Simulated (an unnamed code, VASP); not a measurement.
## One calculation of InSb2As3, two programs

File INCAR:

```
PREC     = Accurate       # precision mode
ENCUT    = 600            # plane-wave cutoff, eV
EDIFF    = 1E-7           # SCF threshold, eV
ISMEAR   = 0              # smearing method
SIGMA    = 0.1            # smearing width, eV
LREAL    = False          # projectors in reciprocal space
LASPH    = True           # aspherical terms in the spheres
NELM     = 80             # most SCF steps
ALGO     = Normal         # electronic algorithm
ISIF     = 3              # what is computed and relaxed
LWAVE    = False          # write WAVECAR
LCHARG   = False          # write CHGCAR
GGA      = PE             # functional
IBRION   = 2              # ionic algorithm
NSW      = 90             # ionic steps
EDIFFG   = -0.04          # ionic threshold
```

KPOINTS

```
regular mesh
0
Gamma
  4 4 4
```

POSCAR

```
InSb2As3
1.0
    0.0000000000      5.3750930900      5.3750930900
    5.3750930900      0.0000000000      5.3750930900
    5.3750930900      5.3750930900      0.0000000000
In Sb As
2 4 6
Direct
    0.0000000000      0.0000000000      0.0000000000
    0.2500000000      0.2500000000      0.2500000000
    0.6250000000      0.6250000000      0.6250000000
    0.6250000000      0.6250000000      0.1250000000
    0.6250000000      0.1250000000      0.6250000000
    0.1250000000      0.6250000000      0.6250000000
    0.1250000000      0.1250000000      0.1250000000
    0.1250000000      0.1250000000      0.6250000000
    0.1250000000      0.6250000000      0.1250000000
    0.6250000000      0.1250000000      0.1250000000
    0.7500000000      0.7500000000      0.7500000000
    0.5000000000      0.5000000000      0.5000000000
```

Input for the unnamed code:

```yaml
crystal:
  lattice:
    - [0.0, 5.37509309, 5.37509309]
    - [5.37509309, 0.0, 5.37509309]
    - [5.37509309, 5.37509309, 0.0]
  atoms:
    - { symbol: In, position: [0.0, 0.0, 0.0] }
    - { symbol: In, position: [0.25, 0.25, 0.25] }
    - { symbol: Sb, position: [0.625, 0.625, 0.625] }
    - { symbol: Sb, position: [0.625, 0.625, 0.125] }
    - { symbol: Sb, position: [0.625, 0.125, 0.625] }
    - { symbol: Sb, position: [0.125, 0.625, 0.625] }
    - { symbol: As, position: [0.125, 0.125, 0.125] }
    - { symbol: As, position: [0.125, 0.125, 0.625] }
    - { symbol: As, position: [0.125, 0.625, 0.125] }
    - { symbol: As, position: [0.625, 0.125, 0.125] }
    - { symbol: As, position: [0.75, 0.75, 0.75] }
    - { symbol: As, position: [0.5, 0.5, 0.5] }
basis:
  ecutwfc: 420
kpoints:
  mp_grid: { grid: [4, 4, 4] }
hamiltonian:
  xc: pbe
scf:
  occupations: { method: gaussian, width: 0.1 }
  lower_state_search: "off"
output:
  forces: true
  stress: true
  eigenvalues: true
relax:
  adjacent_minimum: "off"
  f_tol: 0.04
  max_steps: 70
  cell: { stress_tol: 0.4 }
```

Alike in both runs: task relaxation of cell and atoms; functional PBE; k mesh 4 × 4 × 4; occupations gaussian, width 0.1 eV; no spin polarisation.

```csv
,VASP,unnamed code
version,VASP 6.6.1,unnamed code
potentials or method,"VASP PAW PBE potentials, release 64 (In_d, Sb, As), cutoff 600 eV","scalar-relativistic, plane waves, PAW"
valence electrons in the cell,76,176
```

The unnamed code gave:

* gap on the k mesh at the Fermi level, each at its own relaxed structure (eV): none
* relaxed volume (Å³/atom): 36.34
* relaxed cell length with the largest relative difference (Å): 8.512

**Question.** Estimate VASP's values.

**Answer.** gap on the k mesh at the Fermi level, each at its own relaxed structure (eV): none; relaxed volume (Å³/atom): 36.58; relaxed cell length with the largest relative difference (Å): 8.531.

A gap of «none» marks a metal or a gap that the smearing closes. VASP's potentials hold 76 valence electrons a cell and the unnamed code's 176, so a difference there can come from the potentials and not from the codes.

Spin-orbit coupling is off throughout. Noted on VASP's run: the volume moved by over 15 %.

Time and hardware:

- unnamed code: 176 s of wall time on 1 thread of an Arm Neoverse V2, started by `dft run input.yaml --threads 1 --pin off --max-ram 2560MiB --backend cpu --events-out ev --progress --plain --runs-dir out`.

Each run was timed once on a host shared with other jobs, which can slow it. The unnamed code's time covers its whole relaxation, of 8 steps. The unnamed code was a development build. These times show the scale of the cost.
